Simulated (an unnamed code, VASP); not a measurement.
## Sr3Zn2H: VASP beside the unnamed code

```
CELL_PARAMETERS angstrom
3.39467 0.00000 0.00000
0.00000 3.39467 0.00000
0.00000 0.00000 10.40477
ATOMIC_POSITIONS crystal
Sr 0.50000 0.50000 0.18173
Sr 0.50000 0.50000 0.50000
Sr 0.50000 0.50000 0.81827
Zn 0.00000 0.00000 0.33928
Zn 0.00000 0.00000 0.66072
H 0.00000 0.00000 0.00000
```

Change from the starting cell: species swapped into the Mg3HgAu2 type (P4/mmm, No. 123).

Alike in both runs: task relaxation of cell and atoms; functional PBE; k mesh 6 × 6 × 2; occupations gaussian, width 0.1 eV; no spin polarisation.

|  | VASP | unnamed code |
| --- | --- | --- |
| version | VASP 6.6.1 | unnamed code |
| potentials or method | VASP PAW PBE potentials, release 64 (Sr_sv, Zn, H) | scalar-relativistic, plane waves, PAW |
| plane-wave cutoff (eV) | 600 | 420 |
| valence electrons in the cell | 55 | 55 |

VASP gave:

```
gap on the k mesh at the Fermi level, each at its own relaxed structure (eV)  : none
relaxed volume (Å³/atom)                                                      : 28.01
relaxed length of the cell vector where the two differ most in proportion (Å) : 11.688
```

Question: Estimate the unnamed code's values.

Answer: gap on the k mesh at the Fermi level, each at its own relaxed structure (eV): none; relaxed volume (Å³/atom): 27.44; relaxed length of the cell vector where the two differ most in proportion (Å): 11.597.

A gap of «none» marks a metal or a gap that the smearing closes.

Noted on VASP's run: the volume moved by over 15 %.

Time and hardware:

|  | VASP | unnamed code |
| --- | --- | --- |
| wall time | not given | 31 s |
| run on | 1 core | 1 thread |
| processor | AMD EPYC 9R45 (Zen 5) | Arm Neoverse V2 |
| launch command | `mpirun -np 1 vasp_std > vasp.out` | `dft run input.yaml --threads 1 --pin off --max-ram 2560MiB --backend cpu --events-out ev --progress --plain --runs-dir out` |

Each run was timed once on a host shared with other jobs, which can slow it. The unnamed code's time covers its whole relaxation, of 6 steps. The unnamed code was a development build.
